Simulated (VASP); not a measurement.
# CsSc2 (P6/mmm) in VASP: notebook, part 2 of 2

VASP 6.6.1. Earlier steps stand in the parts before.

### Step 3. Relaxation of cell and atoms, PBE

Input file INCAR:

```
SYSTEM = CsSc2
  ALGO = Normal
  EDIFF = 1E-7
  EDIFFG = -0.04
  ENCUT = 500
  GGA = PE
  GGA_COMPAT = .FALSE.
  IBRION = 2
  ISIF = 3
  ISMEAR = 0
  LASPH = .TRUE.
  LCHARG = .FALSE.
  LREAL = .FALSE.
  LWAVE = .FALSE.
  NELM = 120
  NELMIN = 4
  NSW = 90
  PREC = Accurate
  SIGMA = 0.1
```

Input file KPOINTS:

```
k-points
0
G
  3 3 6
  0 0 0
```

Input file POSCAR:

```
CsSc2
1.0
    6.1065546789      0.0000000000      0.0000000000
   -3.0532773395      5.2884314816      0.0000000000
    0.0000000000      0.0000000000      3.3341715879
Cs Sc
1 2
Direct
    0.0000000000      0.0000000000      0.0000000000
    0.3333333333      0.6666666667      0.5000000000
    0.6666666667      0.3333333333      0.5000000000
```

Potentials or basis: VASP PAW PBE potentials, release 64 (Cs_sv, Sc_sv).

Command:

```
$ cat potpaw_PBE.64/Cs_sv/POTCAR potpaw_PBE.64/Sc_sv/POTCAR > POTCAR
$ mpirun -np 1 vasp_std > vasp.out
```

OUTCAR:

```text
SYSTEM = CsSc2
   EDIFF = 1E-7
   EDIFFG = -0.04
   ENCUT = 500
   GGA = PE
   IBRION = 2
   ISIF = 3
   ISMEAR = 0
   LASPH = .TRUE.
   LREAL = .FALSE.
   NELM = 120
   NELMIN = 4
   NSW = 90
   PREC = Accurate

 ion  position               nearest neighbor table
   1  0.000  0.000  0.000-
   2  0.333  0.667  0.500-
   3  0.667  0.333  0.500-

  LATTYP: Found a hexagonal cell.
 ALAT       =     6.1065546789
 C/A-ratio  =     0.5459988100

  Lattice vectors:

 A1 = (   6.1065546789,   0.0000000000,   0.0000000000)
 A2 = (  -3.0532773395,   5.2884314816,   0.0000000000)
 A3 = (   0.0000000000,   0.0000000000,   3.3341715879)

Analysis of symmetry for initial positions (statically):
=====================================================================
 Subroutine PRICEL returns:
 Original cell was already a primitive cell.

 Routine SETGRP: Setting up the symmetry group for a
 hexagonal supercell.

 Subroutine GETGRP returns: Found 24 space group operations
 (whereof 24 operations were pure point group operations)
 out of a pool of 24 trial point group operations.

The static configuration has the point symmetry D_6h.

Analysis of symmetry for dynamics (positions and initial velocities):
=====================================================================
 Subroutine PRICEL returns:
 Original cell was already a primitive cell.

 Routine SETGRP: Setting up the symmetry group for a
 hexagonal supercell.

 Subroutine GETGRP returns: Found 24 space group operations
 (whereof 24 operations were pure point group operations)
 out of a pool of 24 trial point group operations.

The dynamic configuration has the point symmetry D_6h.

 Subroutine INISYM returns: Found 24 space group operations
 (whereof 24 operations are pure point group operations),
 and found     1 'primitive' translations

[... 91 lines left out ...]
   POTIM  = 0.5000    time-step for ionic-motion
   TEBEG  =    0.0;   TEEND  =   0.0 temperature during run
   PSTRESS=    0.0 pullay stress
   NELECT =      31.0000    total number of electrons
   NUPDOWN=      -1.0000    fix difference up-down
   EMIN   =  10.00;   EMAX   =-10.00  energy-range for DOS
   EFERMI =   0.00;   METHOD = LEGACY
   ISMEAR =     0;   SIGMA  =   0.10  broadening in eV -4-tet -1-fermi 0-gaus
   EFERMI_NEDOS =   21; number of points for ismear=-14 and -15
   IALGO  =     38    algorithm
   IMIX   =      4    mixing-type and parameters
     AMIX     =   0.40;   BMIX     =  1.00
     AMIX_MAG =   1.60;   BMIX_MAG =  1.00
  volume/ion in A,a.u.               =      35.89       242.21
  Fermi-wavevector in a.u.,A,eV,Ry     =   1.080998  2.042791 15.899189  1.168557
  Thomas-Fermi vector in A             =   2.217004
   LORBIT       =      0    0 simple, 1 ext, 2 COOP (PROOUT), +10 PAW based schemes
   GGA     = PE    functional components
   LHFCALC =     F    Hartree Fock is set to
   AEXX    =    0.0000 exact exchange contribution
   IVDW    =     0    specifies the selected vdW correction
   LEPSILON=     F    determine dielectric tensor
   LRPA    =     F    only Hartree local field effects (RPA)
 conjugate gradient relaxation of ions
 non-spin polarized calculation
 Gauss-broadening in eV      SIGMA  =   0.10
  energy-cutoff  :      500.00
  volume of cell :      107.67
 maximum number of plane-waves:      2760
 NGX is ok and might be reduce to    48

--------------------------------------- Ionic step        1  -------------------------------------------

 number of electron      30.9999993 magnetization

 Free energy of the ion-electron system (eV)
  ---------------------------------------------------
  ext. energy  EPLUGINS =         0.00000000
  ---------------------------------------------------
  free energy    TOTEN  =       -10.50057596 eV

  energy without entropy =      -10.46386600  energy(sigma->0) =      -10.48222098

------------------------ aborting loop because EDIFF is reached ----------------------------------------

  FORCE on cell =-STRESS in cart. coord.  units (eV):
  Direction    XX          YY          ZZ          XY          YZ          ZX
  --------------------------------------------------------------------------------------
  -------------------------------------------------------------------------------------
  Total       -0.4231530     -0.4231530      0.2033957      0.0000000     -0.0000000      0.0000000
  in kB       -6.2964667     -6.2964667      3.0265043      0.0000000     -0.0000000      0.0000000
  external PRESSURE =      -3.1888097 kB  Pullay stress =       0.0000000 kB
[... 61 lines left out ...]
--------------------------------------- Ionic step        3  -------------------------------------------

 number of electron      31.0000000 magnetization

 Free energy of the ion-electron system (eV)
  ---------------------------------------------------
  ext. energy  EPLUGINS =         0.00000000
  ---------------------------------------------------
  free energy    TOTEN  =       -10.50730369 eV

  energy without entropy =      -10.47610679  energy(sigma->0) =      -10.49170524

 E-fermi :   2.9410     XC(G=0):  -8.8483

 val. band max:        2.9336964866   @ k =   0.3333   0.3333   0.1667
 cond. band min:       2.9689609229   @ k =   0.3333  -0.0000   0.5000
 fundamental gap:      0.0352644363
 Fermi energy:         2.9410271273

 k-point     1 :       0.0000    0.0000    0.0000
  band No.  band energies     occupation
      1     -47.3596      2.00000
      2     -47.3469      2.00000
      3     -25.9998      2.00000
      4     -25.9998      2.00000
      5     -25.9280      2.00000
      6     -25.9280      2.00000
[... 283 lines left out ...]
  FREE ENERGIE OF THE ION-ELECTRON SYSTEM (eV)
  ---------------------------------------------------
  free  energy   TOTEN  =       -10.5073036905 eV

  energy  without entropy=      -10.4761067894  energy(sigma->0) =      -10.49170524

 reached required accuracy - stopping structural energy minimisation
```

OSZICAR:

```text
N       E                     dE             d eps       ncg     rms          rms(c)
DAV:   1     0.491531087640E+03    0.49153E+03   -0.14060E+04   456   0.149E+03
DAV:   2     0.268870085608E+02   -0.46464E+03   -0.46064E+03   680   0.641E+02
DAV:   3    -0.105656199938E+02   -0.37453E+02   -0.36736E+02   727   0.183E+02
[... 31 lines left out ...]
DAV:   6    -0.105073054726E+02   -0.21287E-05   -0.56179E-05   720   0.662E-02    0.657E-03
DAV:   7    -0.105073042429E+02    0.12298E-05   -0.68295E-06   808   0.240E-02    0.183E-03
DAV:   8    -0.105073039363E+02    0.30660E-06   -0.41792E-07   477   0.446E-03    0.553E-04
DAV:   9    -0.105073037125E+02    0.22375E-06   -0.50613E-08   317   0.286E-03    0.161E-04
DAV:  10    -0.105073036905E+02    0.22052E-07   -0.15288E-08   303   0.208E-03
   3 F= -.10507304E+02 E0= -.10491705E+02  d E =-.672773E-02
```

CONTCAR:

```text
CsSc2
   1.00000000000000
     6.0255394386513386    0.0000000000007660    0.0000000000000000
    -3.0127697193743423    5.2182702254476361    0.0000000000000000
     0.0000000000000000   -0.0000000000000000    3.3554335233234953
  Cs              Sc
     1     2
Direct
     0.0000000000000000    1.0000000000000000    0.0000000000000000
     0.3333333332999970    0.6666666667000030    0.5000000000000000
     0.6666666667000030    0.3333333332999970    0.5000000000000000

  0.00000000E+00  0.00000000E+00  0.00000000E+00
  0.00000000E+00  0.00000000E+00  0.00000000E+00
  0.00000000E+00  0.00000000E+00  0.00000000E+00
```

It took 60 s on 1 thread of Intel Xeon 8481C, shared host; peak memory 0.24 GiB.

Results:

```
Free energy                           : -10.5073 eV
Relaxed volume                        : 35.17 Å³/atom
Relaxed cell                          : a = 6.026 Å, b = 6.026 Å, c = 3.355 Å, α = 90.00°, β = 90.00°, γ = 120.00°
Space group after relaxing (to 0.1 Å) : P6/mmm (No. 191)
Energy gained by relaxing             : 2.2 meV/atom
Ionic steps                           : 3
Pressure after relaxing               : 0.0 GPa
Band gap on the k mesh                : zero (an odd number of electrons rules out a gap without spin polarisation)
```

Step by step:
| step | energy change (eV) | largest force (eV/Å) | pressure (GPa) | volume (Å³) |
| --- | --- | --- | --- | --- |
| 1 | 0.0000 | 0.0000 | -0.32 | 107.67 |
| 2 | -0.0050 | 0.0000 | -0.18 | 106.56 |
| 3 | -0.0067 | 0.0000 | -0.03 | 105.50 |

Final structure:
```yaml
crystal:
  lattice:
    - [6.02554, 0.00000, 0.00000]
    - [-3.01277, 5.21827, 0.00000]
    - [0.00000, 0.00000, 3.35543]
  atoms:
    - { symbol: Cs, position: [0.00000, 0.00000, 0.00000] }
    - { symbol: Sc, position: [0.33333, 0.66667, 0.50000] }
    - { symbol: Sc, position: [0.66667, 0.33333, 0.50000] }
```

Caveat: the k points lie up to 0.40 Å⁻¹ apart in the final cell, too coarse for converged energies and pressures of a metal; spin-orbit coupling is left out, which moves the levels of the heavy elements.

### Step 4. Relaxation of cell and atoms, PBE

This run uses another cell than the first one, of 26.28 Å³/atom.

Input file INCAR:

```
SYSTEM = CsSc2
  PREC = Accurate
  ENCUT = 500
  EDIFF = 1E-7
  ISMEAR = 0
  SIGMA = 0.1
  LREAL = .FALSE.
  LASPH = .TRUE.
  NELM = 120
  ALGO = Normal
  ISIF = 3
  LWAVE = .FALSE.
  LCHARG = .FALSE.
  GGA = PE
  IBRION = 2
  NSW = 90
  EDIFFG = -0.04
  GGA_COMPAT = .FALSE.
  NELMIN = 4
```

Input file KPOINTS:

```
Automatic mesh
0
G
  6 6 4
  0 0 0
```

Input file POSCAR:

```
CsSc2
1.0
    4.3848155209      0.0000000000      0.0000000000
   -2.1924077604      3.7973616320      0.0000000000
    0.0000000000      0.0000000000      4.7344353631
Cs Sc
1 2
Direct
    0.0000000000      0.0000000000      0.0000000000
    0.3333333333      0.6666666667      0.5000000000
    0.6666666667      0.3333333333      0.5000000000
```

Command:

```
$ cat potpaw_PBE.64/Cs_sv/POTCAR potpaw_PBE.64/Sc_sv/POTCAR > POTCAR
$ mpirun -np 1 vasp_std > vasp.out
```

Run time: 14 min. Hardware: 1 thread of Intel Xeon 8481C, shared host; peak memory 0.21 GiB.

The run converged. Its results:

- Free energy: -10.4723 eV
- Relaxed volume: 35.19 Å³/atom
- Relaxed cell: a = 6.039 Å, b = 6.039 Å, c = 3.343 Å, α = 90.00°, β = 90.00°, γ = 120.00°
- Space group after relaxing (to 0.1 Å): P6/mmm (No. 191)
- Energy gained by relaxing: 1046.7 meV/atom
- Ionic steps: 16
- Pressure after relaxing: 0.0 GPa
- Band gap on the k mesh: zero (an odd number of electrons rules out a gap without spin polarisation)

The path:
```
step  energy change (eV)  largest force (eV/Å)  pressure (GPa)  volume (Å³)
   1              0.0000                0.0000           14.63        78.83
   2             -1.8540                0.0000            4.19       109.31
   3             -2.2325                0.0000            0.13       135.57
   4             -2.2361                0.0000           -0.16       138.61
   5             -2.2357                0.0000           -0.29       140.03
   6             -2.2552                0.0000           -0.37       138.93
   7             -2.3303                0.0000           -0.65       135.40
   8             -2.5768                0.0000           -1.29       127.21
   9             -3.1242                0.0000            0.02       106.02
  10             -3.0581                0.0000           -1.21       113.03
  11             -3.1344                0.0000           -0.55       108.59
  12             -3.1365                0.0000           -0.37       107.76
  13             -3.1123                0.0000            1.40        99.45
  14             -3.1388                0.0000           -0.02       105.83
  15             -3.1373                0.0000            0.02       105.19
  16             -3.1400                0.0000           -0.01       105.58
```

Final structure:
```xyz
3
Lattice="6.0389 0.0000 0.0000 -3.0195 5.2298 0.0000 0.0000 0.0000 3.3430" Properties=species:S:1:pos:R:3 pbc="T T T"
Cs    0.0000    0.0000    0.0000
Sc    0.0000    3.4866    1.6715
Sc    3.0195    1.7433    1.6715
```

Levels at points of the mesh, in eV from the Fermi level:
| k point | band 13 | band 14 | band 15 | band 16 | band 17 | band 18 | band 19 |
| --- | --- | --- | --- | --- | --- | --- | --- |
| (0.00, 0.00, 0.00) | -3.79 | -0.41 | -0.41 | -0.39 | -0.18 | 0.88 | 0.88 |
| (0.50, 0.00, 0.00) | -2.33 | -2.11 | -0.39 | -0.05 | 0.19 | 0.19 | 0.96 |
| (0.00, 0.00, 0.50) | -0.71 | -0.54 | -0.54 | -0.37 | -0.12 | -0.12 | 1.00 |
| (0.50, 0.00, 0.50) | -1.20 | -0.64 | -0.16 | 0.22 | 0.26 | 0.26 | 1.14 |

Caveat: the volume moved by over 15 % at a fixed basis, so the end points are rough; spin-orbit coupling is left out, which moves the levels of the heavy elements.

### Step 5. The runs side by side

| task | cell | k mesh | gap on the mesh (eV) | pressure (GPa) | relaxed volume (Å³/atom) |
| --- | --- | --- | --- | --- | --- |
| single point | a = 6.107, b = 6.107, c = 3.334 Å, angles 90.0, 90.0, 120.0°, 3 atoms | 6 × 6 × 4 | none | -0.2 | - |
| relaxation of cell and atoms | relaxed from a = 6.107, b = 6.107, c = 3.334 Å, angles 90.0, 90.0, 120.0°, 3 atoms | 3 × 3 × 6 | none | 0.0 | 35.17 |
| relaxation of cell and atoms | relaxed from a = 4.385, b = 4.385, c = 4.734 Å, angles 90.0, 90.0, 120.0°, 3 atoms | 6 × 6 × 4 | none | 0.0 | 35.19 |

Alike in all rows: level PBE; potentials or basis VASP PAW PBE potentials, release 64 (Cs_sv, Sc_sv); no spin polarisation; cutoff (eV) 500; smearing gaussian 0.1 eV.

Caveats: some runs use coarse meshes; spin-orbit coupling is left out, which moves the levels of the heavy elements; the volume moved by over 15 % at a fixed basis, so the end points are rough (at least some runs).

Absolute energies hang on the potentials; compare differences alone.

The gap in the log of VASP goes by the Fermi energy; the results here count the filled bands.